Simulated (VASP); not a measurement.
The system is PtS3.

```xyz
4
Lattice="0.0000 3.5503 3.5503 3.5503 0.0000 3.5503 3.5503 3.5503 0.0000" Properties=species:S:1:pos:R:3 pbc="T T T"
Pt    0.0000    0.0000    0.0000
S     3.5503    3.5503    3.5503
S     1.7751    1.7751    1.7751
S     5.3254    5.3254    5.3254
```

```yaml
Program: VASP 6.6.1
Task: relaxation of cell and atoms
Functional: PBE
Potentials_or_basis: VASP PAW PBE potentials, release 64 (Pt, S)
Cutoff: 500 eV
k_mesh: 4 × 4 × 4
Occupations: gaussian, width 0.1 eV
Spin: collinear spin
Starting_moments: "[0.26, 0.69, 0.21, 0.21] μB"
```

At the start: pressure -17.1 GPa; volume 22.38 Å³/atom.

Question: Where does the relaxation end?

Answer: Over 3 steps the energy falls by 562.7 meV/atom and the volume is 15.19 Å³/atom (-32.1 %); space group Fm-3m (No. 225, to 0.1 Å) before and after; moment 0.00 μB per cell.

The path:
```
step  energy change (eV)  largest force (eV/Å)  pressure (GPa)  volume (Å³)
   1              0.0000                0.0000          -17.05        89.50
   2             -2.2415                0.0000           -2.33        62.06
   3             -2.2508                0.0000            0.06        60.77
```

Final structure:
```
Pt S
1.0
     0.00000    3.12055    3.12055
     3.12055    0.00000    3.12055
     3.12055    3.12055    0.00000
Pt S
1 3
Direct
  0.00000 0.00000 0.00000
  0.50000 0.50000 0.50000
  0.25000 0.25000 0.25000
  0.75000 0.75000 0.75000
```

Caveat: the k points lie up to 0.44 Å⁻¹ apart in the final cell; the volume moved by over 15 % at a fixed basis, so the end points are rough.

Time and hardware: the PBE cell relaxation behind this (4 atoms in its input) took 80 s (wall time) on one MPI rank of Intel Xeon 8481C. The command was `mpirun -np 1 vasp_std > vasp.out`. The host was shared, so the time is rough.
